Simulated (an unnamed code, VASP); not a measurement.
# One calculation of CsIr2, two programs

```
Cs Ir
1.0
    -3.53085    3.53085    2.93909
     3.53085   -3.53085    2.93909
     3.53085    3.53085   -2.93909
Cs Ir
2 4
Direct
  0.25000 0.25000 0.00000
  0.75000 0.75000 0.00000
  0.66700 0.16700 0.83400
  0.16700 0.33300 0.50000
  0.33300 0.83300 0.16600
  0.83300 0.66700 0.50000
```

Alike in both runs: task relaxation of cell and atoms; functional PBE; k mesh 4 × 4 × 4; occupations gaussian, width 0.1 eV; no spin polarisation.

```csv
,VASP,unnamed code
version,VASP 6.6.1,unnamed code
potentials or method,"VASP PAW PBE potentials, release 64 (Cs_sv, Ir)","scalar-relativistic, plane waves, PAW"
plane-wave cutoff (eV),600,420
valence electrons in the cell,54,86
```

|  | VASP | unnamed code | unnamed code less VASP |
| --- | --- | --- | --- |
| gap on the k mesh at the Fermi level, each at its own relaxed structure (eV) | none | none | - |
| relaxed volume (Å³/atom) | 24.50 | 27.55 | +3.044 |
| relaxed length of the cell vector where the two differ most in proportion (Å) | 6.836 | 6.062 | -0.7735 |

A gap of «none» marks a metal or a gap that the smearing closes. One of these differences is far larger than is usual between the two programs; its cause wasn't traced. VASP's potentials hold 54 valence electrons a cell and the unnamed code's 86, so a difference there can come from the potentials and not from the codes.

Spin-orbit coupling is off throughout.

Run times:

|  | VASP | unnamed code |
| --- | --- | --- |
| wall time | not given | 67 s |
| run on | 1 core | 1 thread |
| processor | Intel Xeon Platinum 8259CL (Skylake/Cascade Lake) | Arm Neoverse V2 |
| launch command | `mpirun -np 1 vasp_std > vasp.out` | `dft run input.yaml --threads 1 --pin off --max-ram 2560MiB --backend cpu --events-out ev --progress --plain --runs-dir out` |

Each run was timed once on a host shared with other jobs, which can slow it. The unnamed code's time covers its whole relaxation, of 11 steps. The unnamed code was a development build.
